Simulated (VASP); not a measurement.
# Mn (Im-3m) in VASP: a series of runs, part 2 of 2

VASP 6.6.1.

### 3 Single point, r2SCAN, collinear spin, antiferromagnetic start (16.13 Å³/atom)

This run uses another cell than the first one, of 16.13 Å³/atom.

POSCAR reads:

```
Mn
1.0
    3.1831371826      0.0000000000      0.0000000000
    0.0000000000      3.1831371826      0.0000000000
    0.0000000000      0.0000000000      3.1831371826
Mn
2
Direct
    0.0000000000      0.0000000000      0.0000000000
    0.5000000000      0.5000000000      0.5000000000
```

INCAR.step1 reads:

```
SYSTEM = Mn
PREC = Accurate ; ENCUT = 520
ISMEAR = -1 ; SIGMA = 0.05
LREAL = .False. ; LASPH = .True.
NELM = 150 ; ISPIN = 2
MAGMOM = 3.833 -3.833 ; LMAXMIX = 4
NBANDS = 24 ; GGA = PE
ALGO = Normal ; EDIFF = 1E-4
LWAVE = .True. ; LCHARG = .False.
```

INCAR.step2 reads:

```
SYSTEM = Mn
PREC = Accurate ; ENCUT = 520
EDIFF = 1E-6 ; ISMEAR = -1
SIGMA = 0.05 ; LREAL = .False.
LASPH = .True. ; NELM = 150
ALGO = Normal ; ISIF = 2
LWAVE = .False. ; LCHARG = .False.
ISPIN = 2 ; MAGMOM = 3.833 -3.833
LORBIT = 11 ; LMAXMIX = 4
METAGGA = R2SCAN ; LMIXTAU = .True.
NBANDS = 24 ; ISTART = 1
```

KPOINTS reads:

```
Automatic mesh
0
Gamma
  11 11 11
  0 0 0
```

Potentials or basis: VASP PAW PBE potentials, release 64 (Mn_pv).

On the command line:

```bash
$ cat potpaw_PBE.64/Mn_pv/POTCAR > POTCAR
$ cp INCAR.step1 INCAR
$ mpirun -np 1 vasp_std > vasp.out
$ cp INCAR.step2 INCAR
$ mpirun -np 1 vasp_std > vasp.out
```

OUTCAR:

```text
SYSTEM = Mn
   PREC = Accurate
   ENCUT = 520
   EDIFF = 1E-6
   ISMEAR = -1
   LREAL = .False.
   LASPH = .True.
   NELM = 150
   ISIF = 2
   ISPIN = 2
   LORBIT = 11
   METAGGA = R2SCAN
   ISTART = 1

 ion  position               nearest neighbor table
   1  0.000  0.000  0.000-   2 2.76   2 2.76   2 2.76   2 2.76   2 2.76   2 2.76   2 2.76   2 2.76

   2  0.500  0.500  0.500-   1 2.76   1 2.76   1 2.76   1 2.76   1 2.76   1 2.76   1 2.76   1 2.76

  LATTYP: Found a simple cubic cell.
 ALAT       =     3.1831371826

  Lattice vectors:

 A1 = (   3.1831371826,   0.0000000000,   0.0000000000)
 A2 = (   0.0000000000,   3.1831371826,   0.0000000000)
 A3 = (   0.0000000000,   0.0000000000,   3.1831371826)

Analysis of symmetry for initial positions (statically):
=====================================================================
 Subroutine PRICEL returns following result:

  LATTYP: Found a body centered cubic cell.
 ALAT       =     3.1831371826
[... 12 lines left out ...]
 Subroutine GETGRP returns: Found 48 space group operations
 (whereof 48 operations were pure point group operations)
 out of a pool of 48 trial point group operations.

The static configuration has the point symmetry O_h .

Analysis of symmetry for dynamics (positions and initial velocities):
=====================================================================
 Subroutine PRICEL returns following result:

  LATTYP: Found a body centered cubic cell.
 ALAT       =     3.1831371826
[... 12 lines left out ...]
 Subroutine GETGRP returns: Found 48 space group operations
 (whereof 48 operations were pure point group operations)
 out of a pool of 48 trial point group operations.

The dynamic configuration has the point symmetry O_h .

Analysis of structural, dynamic, and magnetic symmetry:
=====================================================================
 Subroutine PRICEL returns following result:

  LATTYP: Found a body centered cubic cell.
 ALAT       =     3.1831371826
[... 12 lines left out ...]
 Subroutine GETGRP returns: Found 48 space group operations
[... 140 lines left out ...]

 number of electron      26.0000034 magnetization      -0.0000000

 Free energy of the ion-electron system (eV)
  ---------------------------------------------------
  ext. energy  EPLUGINS =         0.00000000
  ---------------------------------------------------
  free energy    TOTEN  =       -29.62796779 eV

  energy without entropy =      -29.62035067  energy(sigma->0) =      -29.62415923

 E-fermi :   7.0757     XC(G=0): -12.6779

 val. band max:        6.9751190557   @ k =   0.4545   0.3636   0.1818
 cond. band min:       7.1101314717   @ k =   0.4545   0.3636   0.0909
 fundamental gap:      0.1350124160
 Fermi energy:         7.0756776348

 spin component 1

 k-point     1 :       0.0000    0.0000    0.0000
  band No.  band energies     occupation
      1     -45.8707      1.00000
      2     -45.8707      1.00000
      3     -45.8707      1.00000
      4     -40.4480      1.00000
      5     -40.4480      1.00000
      6     -40.4480      1.00000
[... 637 lines left out ...]
     23      22.3494      0.00000
     24      23.0094      0.00000

 [... further k-points ...]

 spin component 2

 k-point     1 :       0.0000    0.0000    0.0000
  band No.  band energies     occupation
      1     -45.8707      1.00000
      2     -45.8707      1.00000
      3     -45.8707      1.00000
      4     -40.4480      1.00000
      5     -40.4480      1.00000
      6     -40.4480      1.00000
[... 637 lines left out ...]
     23      22.3494      0.00000
     24      23.0094      0.00000

 [... further k-points ...]
[... 5 lines left out ...]
  --------------------------------------------------------------------------------------
  -------------------------------------------------------------------------------------
  Total       -1.0611189     -1.0611189     -1.0611189      0.0000000     -0.0000000      0.0000000
  in kB      -52.7118868    -52.7118868    -52.7118868      0.0000000     -0.0000000      0.0000000
  external PRESSURE =     -52.7118868 kB  Pullay stress =       0.0000000 kB

 VOLUME and BASIS-vectors are now :
 -----------------------------------------------------------------------------
  energy-cutoff  :      520.00
  volume of cell :       32.25
      direct lattice vectors                 reciprocal lattice vectors
     3.183137183  0.000000000  0.000000000     0.314155483  0.000000000  0.000000000
     0.000000000  3.183137183  0.000000000     0.000000000  0.314155483  0.000000000
     0.000000000  0.000000000  3.183137183     0.000000000  0.000000000  0.314155483

 POSITION                                       TOTAL-FORCE (eV/Angst)
 -----------------------------------------------------------------------------------
      0.00000      0.00000      0.00000        -0.000000      0.000000     -0.000000
      1.59157      1.59157      1.59157         0.000000     -0.000000      0.000000
 -----------------------------------------------------------------------------------
    total drift:                                0.000000      0.000000     -0.000000

  FREE ENERGIE OF THE ION-ELECTRON SYSTEM (eV)
  ---------------------------------------------------
  free  energy   TOTEN  =       -29.6279677895 eV

  energy  without entropy=      -29.6203506729  energy(sigma->0) =      -29.62415923

 total charge

# of ion       s       p       d       tot
------------------------------------------
    1        0.364   6.262   4.823  11.449
    2        0.364   6.262   4.823  11.449
--------------------------------------------------
tot          0.728  12.523   9.647  22.898

 magnetization (x)

# of ion       s       p       d       tot
------------------------------------------
    1        0.080   0.065   3.835   3.980
    2       -0.080  -0.065  -3.835  -3.980
--------------------------------------------------
tot          0.000   0.000   0.000   0.000
```

OUTCAR.step1:

```text
SYSTEM = Mn
   PREC = Accurate
   ENCUT = 520
   ISMEAR = -1
   LREAL = .False.
   LASPH = .True.
[... 1569 lines left out ...]
      0.00000      0.00000      0.00000        -0.000000     -0.000000     -0.000000
      1.59157      1.59157      1.59157         0.000000      0.000000      0.000000
 -----------------------------------------------------------------------------------
    total drift:                                0.000000      0.000000     -0.000000

  FREE ENERGIE OF THE ION-ELECTRON SYSTEM (eV)
  ---------------------------------------------------
  free  energy   TOTEN  =       -17.2433883732 eV

  energy  without entropy=      -17.2303901937  energy(sigma->0) =      -17.23688928
```

OSZICAR.step1:

```text
N       E                     dE             d eps       ncg     rms          rms(c)
DAV:   1     0.259186500282E+03    0.25919E+03   -0.14930E+04  5432   0.137E+03
DAV:   2    -0.889851866364E+01   -0.26809E+03   -0.25785E+03  5552   0.391E+02
DAV:   3    -0.191344509248E+02   -0.10236E+02   -0.10192E+02  6008   0.889E+01
DAV:   4    -0.192520571529E+02   -0.11761E+00   -0.11760E+00  5864   0.914E+00
DAV:   5    -0.192547304433E+02   -0.26733E-02   -0.26733E-02  6008   0.139E+00    0.135E+01
DAV:   6    -0.172028806394E+02    0.20518E+01   -0.11325E+01  5376   0.370E+01    0.106E+01
DAV:   7    -0.172353273718E+02   -0.32447E-01   -0.80716E-01  5424   0.103E+01    0.388E+00
DAV:   8    -0.172508231011E+02   -0.15496E-01   -0.31456E-02  5672   0.135E+00    0.173E+00
DAV:   9    -0.172421116948E+02    0.87114E-02   -0.21960E-02  5648   0.882E-01    0.456E-01
DAV:  10    -0.172432277150E+02   -0.11160E-02   -0.37000E-03  5472   0.444E-01    0.141E-01
DAV:  11    -0.172433766144E+02   -0.14890E-03   -0.27493E-04  5832   0.121E-01    0.550E-02
DAV:  12    -0.172433883732E+02   -0.11759E-04   -0.31666E-05  2864   0.475E-02
   1 F= -.17243388E+02 E0= -.17236889E+02  d E =-.129982E-01  mag=    -0.0000
```

Wall time 77 s (1 thread of Intel Xeon 6975P-C (Granite Rapids), shared host); peak memory 0.19 GiB.

What came out:

| Item | Value |
| --- | --- |
| Free energy | -29.6280 eV |
| Pressure | -5.3 GPa |
| Band gap on the k mesh | zero (filled and empty bands overlap) |
| Net moment | 0.00 μB per cell |
| Site moments | Mn +3.98, -3.98 μB |
| Valence electrons inside the program's atomic spheres | Mn 11.45 |

Levels at points of the mesh, in eV from the Fermi level:
Spin up:
| k point | band 11 | band 12 | band 13 | band 14 | band 15 | band 16 |
| --- | --- | --- | --- | --- | --- | --- |
| (0.00, 0.00, 0.00) | -3.16 | -3.16 | 0.96 | 0.96 | 2.10 | 2.10 |
Spin down:
```
           k point  band 10  band 11  band 12  band 13  band 14  band 15  band 16  band 17
(0.00, 0.00, 0.00)    -3.16    -3.16    -3.16     0.96     0.96     2.10     2.10     2.10
```

Caveat: the cell stands under tension; the antiferromagnetic order is the one typed at the start, and another may lie lower; the PAW data sets were made with another functional, which shifts forces and pressure a little.

The gap in the log of VASP goes by the Fermi energy; the results here count the filled bands.